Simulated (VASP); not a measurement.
A run of VASP 6.6.1:

File POSCAR:

```
TaF3
1.0
    3.9012005900      0.0000000000      3.9012005900
    0.0000000000      3.9012005900      3.9012005900
    0.0000000000      0.0000000000      7.8024011800
Ta F
2 6
Direct
    0.0000000000      0.0000000000      0.0000000000
    0.0000000000      0.0000000000      0.5000000000
    0.5000000000      0.0000000000      0.7500000000
    0.0000000000      0.5000000000      0.7500000000
    0.0000000000      0.0000000000      0.2500000000
    0.5000000000      0.0000000000      0.2500000000
    0.0000000000      0.5000000000      0.2500000000
    0.0000000000      0.0000000000      0.7500000000
```

INCAR.step1

```
SYSTEM = TaF3
PREC = Accurate
ENCUT = 660
ISMEAR = 0
SIGMA = 0.05
LREAL = .FALSE.
LASPH = .TRUE.
NELM = 200
ISPIN = 2
MAGMOM = 0 0 0 0 0 0 0 0
NUPDOWN = 0.0
LMAXMIX = 4
LDAU = .TRUE.
LDAUTYPE = 2
LDAUL = 2 -1
LDAUU = 1 0
LDAUJ = 0 0
NBANDS = 46
GGA = PE
ALGO = Normal
EDIFF = 1E-5
LWAVE = .TRUE.
LCHARG = .FALSE.
GGA_COMPAT = .FALSE.
```

File INCAR.step2:

```
SYSTEM = TaF3
PREC = Accurate
ENCUT = 660
EDIFF = 1E-6
ISMEAR = 0
SIGMA = 0.05
LREAL = .FALSE.
LASPH = .TRUE.
NELM = 200
ALGO = Normal
ISIF = 2
LWAVE = .FALSE.
LCHARG = .TRUE.
ISPIN = 2
MAGMOM = 0 0 0 0 0 0 0 0
LORBIT = 11
NUPDOWN = 0.0
LMAXMIX = 4
LDAU = .TRUE.
LDAUTYPE = 2
LDAUL = 2 -1
LDAUU = 1 0
LDAUJ = 0 0
LDAUPRINT = 1
METAGGA = R2SCAN
LMIXTAU = .TRUE.
LELF = .TRUE.
LVHAR = .TRUE.
NBANDS = 46
ISTART = 1
GGA_COMPAT = .FALSE.
```

Contents of KPOINTS:

```
Automatic mesh
0
G
  5 5 5
  0 0 0
```

Potentials or basis: VASP PAW PBE potentials, release 64 (Ta_pv, F).

Run with:

```bash
$ cat potpaw_PBE.64/Ta_pv/POTCAR potpaw_PBE.64/F/POTCAR > POTCAR
$ cp INCAR.step1 INCAR
$ mpirun -np 1 vasp_std > vasp.out
$ cp INCAR.step2 INCAR
$ mpirun -np 1 vasp_std > vasp.out
```

Hardware: 1 thread of AMD EPYC 9755 128-Core Processor, with other jobs on the host.

Problem. Estimate the wall time of this run.

Solution. It took 19 min on 1 thread of AMD EPYC 9755 128-Core Processor (shared host), peak memory 0.59 GiB. Counts: k points 10.
